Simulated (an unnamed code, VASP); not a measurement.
## AlGa3N4: VASP beside the unnamed code

Contents of INCAR:

```
SYSTEM = AlGa3N4
PREC     = Accurate       ! precision mode
ENCUT    = 520            ! plane-wave cutoff, eV
EDIFF    = 1E-6           ! SCF threshold, eV
ISMEAR   = 0              ! smearing method
SIGMA    = 0.05           ! smearing width, eV
LREAL    = .FALSE.        ! projectors in reciprocal space
LASPH    = .TRUE.         ! aspherical terms in the spheres
NELM     = 80             ! most SCF steps
ALGO     = Normal         ! electronic algorithm
ISIF     = 2              ! what is computed and relaxed
LWAVE    = .FALSE.        ! write WAVECAR
LCHARG   = .FALSE.        ! write CHGCAR
GGA      = PS             ! functional
NBANDS   = 41             ! bands
```

Contents of KPOINTS:

```
regular mesh
0
G
  6 6 6
  0 0 0
```

File POSCAR:

```
AlGa3N4
1.0
    4.4676279261      0.0000000000      0.0000000000
    0.0000000000      4.4676279261      0.0000000000
    0.0000000000      0.0000000000      4.4676279261
Al Ga N
1 3 4
Direct
    0.0000000000      0.0000000000      0.0000000000
    0.4920863287      0.5079136713      0.0000000000
    0.4920863287      0.0079136713      0.5000000000
   -0.0079136713      0.5079136713      0.5000000000
    0.7550309220      0.7550309220      0.2449690780
    0.7550309220      0.2449690780      0.7550309220
    0.2449690780      0.7550309220      0.7550309220
    0.2449690780      0.2449690780      0.2449690780
```

Input for the unnamed code:

```yaml
crystal:
  lattice:
    - [4.4676279261, 0.0, 0.0]
    - [0.0, 4.4676279261, 0.0]
    - [0.0, 0.0, 4.4676279261]
  atoms:
    - { symbol: Al, position: [0.0, 0.0, 0.0] }
    - { symbol: Ga, position: [0.4920863287, 0.5079136713, 0.0] }
    - { symbol: Ga, position: [0.4920863287, 0.0079136713, 0.5] }
    - { symbol: Ga, position: [-0.0079136713, 0.5079136713, 0.5] }
    - { symbol: "N", position: [0.755030922, 0.755030922, 0.244969078] }
    - { symbol: "N", position: [0.755030922, 0.244969078, 0.755030922] }
    - { symbol: "N", position: [0.244969078, 0.755030922, 0.755030922] }
    - { symbol: "N", position: [0.244969078, 0.244969078, 0.244969078] }
basis:
  ecutwfc: 420
kpoints:
  mp_grid: { grid: [6, 6, 6] }
hamiltonian:
  xc: pbesol
scf:
  occupations: { method: gaussian, width: 0.05 }
output:
  forces: true
  stress: true
  eigenvalues: true
```

Change from the starting cell: all Ga atoms moved -0.050 Å, as atom 2 along Cartesian [1 -1 0].

Alike in both runs: task single point; functional PBEsol; k mesh 6 × 6 × 6; occupations gaussian, width 0.05 eV; no spin polarisation.

|  | VASP | unnamed code |
| --- | --- | --- |
| version | VASP 6.6.1 | unnamed code |
| potentials or method | VASP PAW PBE potentials, release 64 (Al, Ga_d, N) | scalar-relativistic, plane waves, PAW |
| plane-wave cutoff (eV) | 520 | 420 |
| valence electrons in the cell | 62 | 62 |

```tsv
	VASP	unnamed code	unnamed code less VASP
gap on the k mesh at the Fermi level (eV)	2.22	2.20	-0.019
least direct gap on the mesh (eV)	2.22	2.20	-0.019
pressure (GPa)	0.0	0.2	+0.17
traceless stress, the component that is largest in VASP (GPa)	1.61	1.65	+0.042
rms of the force components (eV/Å)	0.328	0.332	+0.0038
```

VASP's potentials were made for PBE, not for PBEsol. Atom by atom the forces differ by 0.006 eV/Å (rms over components).

Cost of the runs:

- unnamed code: 22 s of wall time on 2 threads of an Intel Xeon at 2.5 GHz (Skylake/Cascade Lake), started by `dft run input.yaml --threads 2 --pin off --max-ram 5120MiB --backend cpu --events-out ev --progress --plain --runs-dir out`.

Each run was timed once on a shared host, so it is rough. A run may also have computed things that aren't shown. The unnamed code was a development build. These times show the scale of the cost.
